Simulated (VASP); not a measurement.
# SnC4 (P-3m1) in VASP: single point with PBE

Aim: the single point of SnC4 with PBE.

Everything below comes from runs of VASP 6.6.1. Logs are shortened: lines on timing, memory, paths and dates and some standing lists are left out, and cuts for length are marked.

## 1. The cell of the first run

It takes space group P-3m1 (No. 164, trigonal). The conventional cell has a = 4.288 Å, b = 4.288 Å, c = 14.641 Å, α = 90.00°, β = 90.00°, γ = 120.00°. Within 3.9 Å of Sn (site symmetry -3m) lie 6 Sn at 2.94 Å. Sn (site symmetry 3m) has 6 Sn at 2.94 to 4.03 Å and 6 C at 4.02 Å within 4.1 Å. C (site symmetry 1) has 3 C at 1.43 Å within 1.9 Å.

## 2. Single point, PBE

Contents of INCAR:

```
PREC     = Accurate       # precision mode
ENCUT    = 600            # plane-wave cutoff, eV
EDIFF    = 1E-6           # SCF threshold, eV
ISMEAR   = 0              # smearing method
SIGMA    = 0.2            # smearing width, eV
LREAL    = False          # projectors in reciprocal space
LASPH    = True           # aspherical terms in the spheres
NELM     = 120            # most SCF steps
ALGO     = Normal         # electronic algorithm
ISIF     = 2              # what is computed and relaxed
LWAVE    = False          # write WAVECAR
LCHARG   = False          # write CHGCAR
GGA      = PE             # functional
NBANDS   = 58             # bands
GGA_COMPAT= False
```

Contents of KPOINTS:

```
Automatic mesh
0
Gamma
  4 4 2
```

Contents of POSCAR:

```
SnC4
1.0
    4.2880667627      0.0000000000      0.0000000000
   -2.1440333813      3.7135747496      0.0000000000
    0.0000000000      0.0000000000     14.6406133733
Sn C
3 12
Direct
    0.0000000000      0.0000000000      0.5000000000
    0.6666666667      0.3333333333      0.6087911786
    0.3333333333      0.6666666667      0.3912088214
    0.0000664632      0.3334132118      0.1347990540
    0.3333467486      0.3334132118      0.1347990540
    0.3333467486     -0.0000664632      0.1347990540
    0.6665867882     -0.0000664632      0.1347990540
    0.6665867882      0.6666532514      0.1347990540
    0.0000664632      0.6666532514      0.1347990540
    0.3334132118      0.3333467486      0.8652009460
    0.3334132118      0.0000664632      0.8652009460
   -0.0000664632      0.3333467486      0.8652009460
    0.6666532514      0.0000664632      0.8652009460
    0.6666532514      0.6665867882      0.8652009460
   -0.0000664632      0.6665867882      0.8652009460
```

Potentials or basis: VASP PAW PBE potentials, release 64 (Sn_d, C).

On the command line:

```sh
$ cat potpaw_PBE.64/Sn_d/POTCAR potpaw_PBE.64/C/POTCAR > POTCAR
$ mpirun -np 1 vasp_std > vasp.out
```

OUTCAR:

```text
PREC = Accurate
   ENCUT = 600
   EDIFF = 1E-6
   ISMEAR = 0
   LREAL = False
   LASPH = True
   NELM = 120
   ISIF = 2
   GGA = PE

 ion  position               nearest neighbor table
   1  0.000  0.000  0.500-   2 2.94   3 2.94   3 2.94   2 2.94   2 2.94   3 2.94
   2  0.667  0.333  0.609-   1 2.94   1 2.94   1 2.94
   3  0.333  0.667  0.391-   1 2.94   1 2.94   1 2.94
   4  0.000  0.333  0.135-   9 1.43   5 1.43   7 1.43
   5  0.333  0.333  0.135-   8 1.43   4 1.43   6 1.43
   6  0.333  1.000  0.135-   7 1.43   9 1.43   5 1.43
   7  0.667  1.000  0.135-   6 1.43   8 1.43   4 1.43
   8  0.667  0.667  0.135-   5 1.43   7 1.43   9 1.43
   9  0.000  0.667  0.135-   4 1.43   6 1.43   8 1.43
  10  0.333  0.333  0.865-  14 1.43  11 1.43  12 1.43
  11  0.333  0.000  0.865-  13 1.43  10 1.43  15 1.43
  12  1.000  0.333  0.865-  15 1.43  13 1.43  10 1.43
  13  0.667  0.000  0.865-  11 1.43  12 1.43  14 1.43
  14  0.667  0.667  0.865-  10 1.43  15 1.43  13 1.43
  15  1.000  0.667  0.865-  12 1.43  14 1.43  11 1.43

  LATTYP: Found a hexagonal cell.
 ALAT       =     4.2880667627
 C/A-ratio  =     3.4142689896

  Lattice vectors:

 A1 = (   4.2880667627,   0.0000000000,   0.0000000000)
 A2 = (  -2.1440333813,   3.7135747496,   0.0000000000)
 A3 = (   0.0000000000,   0.0000000000,  14.6406133733)

Analysis of symmetry for initial positions (statically):
=====================================================================
 Subroutine PRICEL returns:
 Original cell was already a primitive cell.

 Routine SETGRP: Setting up the symmetry group for a
 hexagonal supercell.

 Subroutine GETGRP returns: Found 12 space group operations
 (whereof 12 operations were pure point group operations)
 out of a pool of 24 trial point group operations.

The static configuration has the point symmetry D_3d.

Analysis of symmetry for dynamics (positions and initial velocities):
=====================================================================
 Subroutine PRICEL returns:
 Original cell was already a primitive cell.

 Routine SETGRP: Setting up the symmetry group for a
 hexagonal supercell.

 Subroutine GETGRP returns: Found 12 space group operations
 (whereof 12 operations were pure point group operations)
 out of a pool of 24 trial point group operations.

The dynamic configuration has the point symmetry D_3d.

 Subroutine INISYM returns: Found 12 space group operations
 (whereof 12 operations are pure point group operations),
 and found     1 'primitive' translations

----------------------------------------------------------------------------------------

                                     Primitive cell

  volume of cell :     233.1380

  direct lattice vectors                    reciprocal lattice vectors
     4.288066763  0.000000000  0.000000000     0.233205324  0.134641157  0.000000000
    -2.144033381  3.713574750  0.000000000     0.000000000  0.269282314  0.000000000
     0.000000000  0.000000000 14.640613373     0.000000000  0.000000000  0.068303149

  length of vectors
     4.288066763  4.288066763 14.640613373     0.269282314  0.269282314  0.068303149

  position of ions in fractional coordinates (direct lattice)
     0.000000000  0.000000000  0.500000000
     0.666666667  0.333333333  0.608791179
     0.333333333  0.666666667  0.391208821
     0.000066463  0.333413212  0.134799054
     0.333346749  0.333413212  0.134799054
     0.333346749  0.999933537  0.134799054
     0.666586788  0.999933537  0.134799054
     0.666586788  0.666653251  0.134799054
     0.000066463  0.666653251  0.134799054
     0.333413212  0.333346749  0.865200946
     0.333413212  0.000066463  0.865200946
     0.999933537  0.333346749  0.865200946
     0.666653251  0.000066463  0.865200946
     0.666653251  0.666586788  0.865200946
     0.999933537  0.666586788  0.865200946

  ion indices of the primitive-cell ions
   primitive index   ion index
                 1           1
                 2           2
                 3           3
                 4           4
                 5           5
                 6           6
                 7           7
                 8           8
                 9           9
                10          10
                11          11
                12          12
                13          13
                14          14
                15          15

----------------------------------------------------------------------------------------

 KPOINTS: Automatic mesh

Automatic generation of k-mesh.
 Grid dimensions read from file:
 generate k-points for:    4    4    2

 Generating k-lattice:

  Cartesian coordinates                     Fractional coordinates (reciprocal lattice)
     0.058301331  0.033660289  0.000000000     0.250000000  0.000000000  0.000000000
     0.000000000  0.067320578  0.000000000     0.000000000  0.250000000  0.000000000
     0.000000000  0.000000000  0.034151575     0.000000000  0.000000000  0.500000000

  Length of vectors
     0.067320578  0.067320578  0.034151575

  Shift w.r.t. Gamma in fractional coordinates (k-lattice)
     0.000000000  0.000000000  0.000000000

 Subroutine IBZKPT returns following result:
 ===========================================

 Found      8 irreducible k-points:

 Following reciprocal coordinates:
            Coordinates               Weight
  0.000000  0.000000  0.000000      1.000000
  0.250000 -0.000000  0.000000      6.000000
  0.500000 -0.000000  0.000000      3.000000
  0.250000  0.250000  0.000000      6.000000
  0.000000  0.000000  0.500000      1.000000
  0.250000 -0.000000  0.500000      6.000000
  0.500000 -0.000000  0.500000      3.000000
  0.250000  0.250000  0.500000      6.000000
   k-points           NKPTS =      8   k-points in BZ     NKDIM =      8   number of bands    NBANDS=     58
   number of dos      NEDOS =    301   number of ions     NIONS =     15
   total plane-waves  NPLWV = 155520
   dimension x,y,z NGX =    36 NGY =   36 NGZ =  120
   dimension x,y,z NGXF=    72 NGYF=   72 NGZF=  240
   ions per type =               3  12
   NGX,Y,Z   is equivalent  to a cutoff of  13.96, 13.96, 13.63 a.u.
   NGXF,Y,Z  is equivalent  to a cutoff of  27.91, 27.91, 27.25 a.u.
 SYSTEM =  unknown system
   PREC   = accura    normal or accurate (medium, high low for compatibility)
   ISTART =      0    job   : 0-new  1-cont  2-samecut
   ICHARG =      2    charge: 1-file 2-atom 10-const
   ISPIN  =      1    spin polarized calculation?
   LNONCOLLINEAR =      F non collinear calculations
   LSORBIT =      F    spin-orbit coupling
   LASPH  =      T    aspherical Exc in radial PAW
   ENCUT  =  600.0 eV  44.10 Ry    6.64 a.u.   8.56  8.56 29.24*2*pi/ulx,y,z
   NELM   =    120;   NELMIN=  2; NELMDL= -5     # of ELM steps
   EDIFF  = 0.1E-05   stopping-criterion for ELM
   LREAL  =      F    real-space projection
   EDIFFG = 0.1E-04   stopping-criterion for IOM
   NSW    =      0    number of steps for IOM
   IBRION =     -1    ionic relax: 0-MD 1-quasi-New 2-CG
   NFREE  =      0    steps in history (QN), initial steepest desc. (CG)
   ISIF   =      2    stress and relaxation
   ISYM   =      2    0-nonsym 1-usesym 2-fastsym
   POTIM  = 0.5000    time-step for ionic-motion
   TEBEG  =    0.0;   TEEND  =   0.0 temperature during run
   PSTRESS=    0.0 pullay stress
   NELECT =      90.0000    total number of electrons
   NUPDOWN=      -1.0000    fix difference up-down
   EMIN   =  10.00;   EMAX   =-10.00  energy-range for DOS
   EFERMI =   0.00;   METHOD = LEGACY
   ISMEAR =     0;   SIGMA  =   0.20  broadening in eV -4-tet -1-fermi 0-gaus
   EFERMI_NEDOS =   21; number of points for ismear=-14 and -15
   IALGO  =     38    algorithm
   IMIX   =      4    mixing-type and parameters
     AMIX     =   0.40;   BMIX     =  1.00
     AMIX_MAG =   1.60;   BMIX_MAG =  1.00
  volume/ion in A,a.u.               =      15.54       104.89
  Fermi-wavevector in a.u.,A,eV,Ry     =   1.192023  2.252597 19.332778  1.420919
  Thomas-Fermi vector in A             =   2.328071
   LORBIT       =      0    0 simple, 1 ext, 2 COOP (PROOUT), +10 PAW based schemes
   GGA     = PE    functional components
   LHFCALC =     F    Hartree Fock is set to
   AEXX    =    0.0000 exact exchange contribution
   IVDW    =     0    specifies the selected vdW correction
   LEPSILON=     F    determine dielectric tensor
   LRPA    =     F    only Hartree local field effects (RPA)
 non-spin polarized calculation
 Gauss-broadening in eV      SIGMA  =   0.20
  energy-cutoff  :      600.00
  volume of cell :      233.14
 maximum number of plane-waves:      7846
 NGX is ok and might be reduce to    36

 number of electron      89.9999996 magnetization

 Free energy of the ion-electron system (eV)
  ---------------------------------------------------
  ext. energy  EPLUGINS =         0.00000000
  ---------------------------------------------------
  free energy    TOTEN  =      -120.87404113 eV

  energy without entropy =     -120.79370548  energy(sigma->0) =     -120.83387331

 E-fermi :   4.2872     XC(G=0):  -8.9821

 val. band max:        4.1127078835   @ k =   0.0000   0.0000   0.5000
 cond. band min:       4.2876296614   @ k =   0.0000   0.0000   0.0000
 fundamental gap:      0.1749217778
 Fermi energy:         4.2871506416

 k-point     1 :       0.0000    0.0000    0.0000
  band No.  band energies     occupation
      1     -17.5831      2.00000
      2     -17.5831      2.00000
      3     -17.4671      2.00000
      4     -17.4440      2.00000
      5     -17.4440      2.00000
      6     -17.4380      2.00000
[... 469 lines left out ...]
     56      10.3192      0.00000
     57      10.7036      0.00000
 [bands above 57 left out]

------------------------ aborting loop because EDIFF is reached ----------------------------------------

  FORCE on cell =-STRESS in cart. coord.  units (eV):
  Direction    XX          YY          ZZ          XY          YZ          ZX
  --------------------------------------------------------------------------------------
  -------------------------------------------------------------------------------------
  Total        0.0757181      0.0757181     -0.0818091      0.0000000      0.0000000     -0.0000000
  in kB        0.5203523      0.5203523     -0.5622109      0.0000000      0.0000000     -0.0000000
  external PRESSURE =       0.1594979 kB  Pullay stress =       0.0000000 kB

 VOLUME and BASIS-vectors are now :
 -----------------------------------------------------------------------------
  energy-cutoff  :      600.00
  volume of cell :      233.14
      direct lattice vectors                 reciprocal lattice vectors
     4.288066763  0.000000000  0.000000000     0.233205324  0.134641157  0.000000000
    -2.144033381  3.713574750  0.000000000     0.000000000  0.269282314  0.000000000
     0.000000000  0.000000000 14.640613373     0.000000000  0.000000000  0.068303149

 POSITION                                       TOTAL-FORCE (eV/Angst)
 -----------------------------------------------------------------------------------
      0.00000      0.00000      7.32031        -0.000000     -0.000000     -0.000000
      2.14403      1.23786      8.91308        -0.000000     -0.000000     -0.005837
     -0.00000      2.47572      5.72754        -0.000000     -0.000000      0.005837
     -0.71456      1.23815      1.97354        -0.001618      0.002825      0.001813
      0.71456      1.23815      1.97354         0.001618      0.002825      0.001813
     -0.71448      3.71333      1.97354         0.003256     -0.000011      0.001813
      0.71448      3.71333      1.97354        -0.003256     -0.000011      0.001813
      1.42904      2.47567      1.97354        -0.001637     -0.002814      0.001813
     -1.42904      2.47567      1.97354         0.001637     -0.002814      0.001813
      0.71499      1.23791     12.66707         0.001637      0.002814     -0.001813
      1.42956      0.00025     12.66707         0.003256      0.000011     -0.001813
      3.57308      1.23791     12.66707        -0.001637      0.002814     -0.001813
      2.85851      0.00025     12.66707        -0.003256      0.000011     -0.001813
      1.42947      2.47542     12.66707        -0.001618     -0.002825     -0.001813
      2.85860      2.47542     12.66707         0.001618     -0.002825     -0.001813
 -----------------------------------------------------------------------------------
    total drift:                                0.000000     -0.000000      0.000000

  FREE ENERGIE OF THE ION-ELECTRON SYSTEM (eV)
  ---------------------------------------------------
  free  energy   TOTEN  =      -120.8740411296 eV

  energy  without entropy=     -120.7937054806  energy(sigma->0) =     -120.83387331
```

It took 5.7 min on 1 thread of Intel Xeon 8481C, shared host; peak memory 0.43 GiB.

Results:

```
Free energy            : -120.8740 eV
Pressure               : 0.0 GPa
Largest force          : 0.006 eV/Å
Band gap on the k mesh : zero (bands 45 and 46 overlap by 0.02 eV)
```

Forces on the atoms (eV/Å):
```
Sn   0.000  0.000  0.000
Sn   0.000  0.000 -0.006
Sn   0.000  0.000  0.006
C   -0.002  0.003  0.002
C    0.002  0.003  0.002
C    0.003  0.000  0.002
C   -0.003  0.000  0.002
C   -0.002 -0.003  0.002
C    0.002 -0.003  0.002
C    0.002  0.003 -0.002
C    0.003  0.000 -0.002
C   -0.002  0.003 -0.002
C   -0.003  0.000 -0.002
C   -0.002 -0.003 -0.002
C    0.002 -0.003 -0.002
```

Caveat: the k points lie up to 0.42 Å⁻¹ apart; semilocal functionals underestimate gaps, and a narrow one can read as zero; spin-orbit coupling is left out, which moves the levels of the heavy elements; this functional lacks dispersion, which binds layers or chains, so the pressure and a relaxed spacing across them are unreliable.

The gap in the log of VASP goes by the Fermi energy; the results here count the filled bands.